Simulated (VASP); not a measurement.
Here is a VASP 6.6.1 calculation.

Contents of INCAR:

```
SYSTEM = N
  PREC = Accurate
  ENCUT = 520
  EDIFF = 1E-6
  ISMEAR = 0
  SIGMA = 0.02
  LREAL = .FALSE.
  LASPH = .TRUE.
  NELM = 80
  ALGO = Normal
  ISIF = 2
  LWAVE = .FALSE.
  LCHARG = .FALSE.
  GGA = PE
  IVDW = 12
  NBANDS = 18
```

File KPOINTS:

```
regular mesh
0
G
  9 9 4
  0 0 0
```

Contents of POSCAR:

```
N
1.0
    3.9205800810      0.0000000000      0.0000000000
   -1.9602900405      3.3953219477      0.0000000000
    0.0000000000      0.0000000000      7.7592047219
N
4
Direct
    0.3333333333      0.6666666667      0.3210325455
    0.3333333333      0.6666666667      0.1789674545
    0.6666666667      0.3333333333      0.8210325455
    0.6666666667      0.3333333333      0.6789674545
```

Potentials or basis: VASP PAW PBE potentials, release 64 (N).

Command:

```bash
$ cat potpaw_PBE.64/N/POTCAR > POTCAR
$ mpirun -np 1 vasp_std > vasp.out
```

Estimate the largest force.

1.734 eV/Å.

Estimate the pressure.

1.6 GPa.

Estimate the dispersion energy per atom.

-0.045 eV.

Estimate the band gap on the k mesh.

7.28 eV (least direct gap 7.35 eV).

Forces on the atoms (eV/Å):
```
N    0.000  0.000  1.734
N    0.000  0.000 -1.734
N    0.000  0.000  1.734
N    0.000  0.000 -1.734
```

Caveat: the standard files for N, O and F lose accuracy on very short bonds; the stress differs along the axes, from -0 to 5 GPa; forces of over 1 eV/Å act on the atoms, so gaps and moduli don't describe the material at rest. A k mesh can miss the band edges.

The PBE+D3(BJ) single point behind this (4 atoms in its input) took 1.8 min of wall time on one MPI rank of Intel Xeon 8259CL. The host was shared with other jobs, which can slow a run.
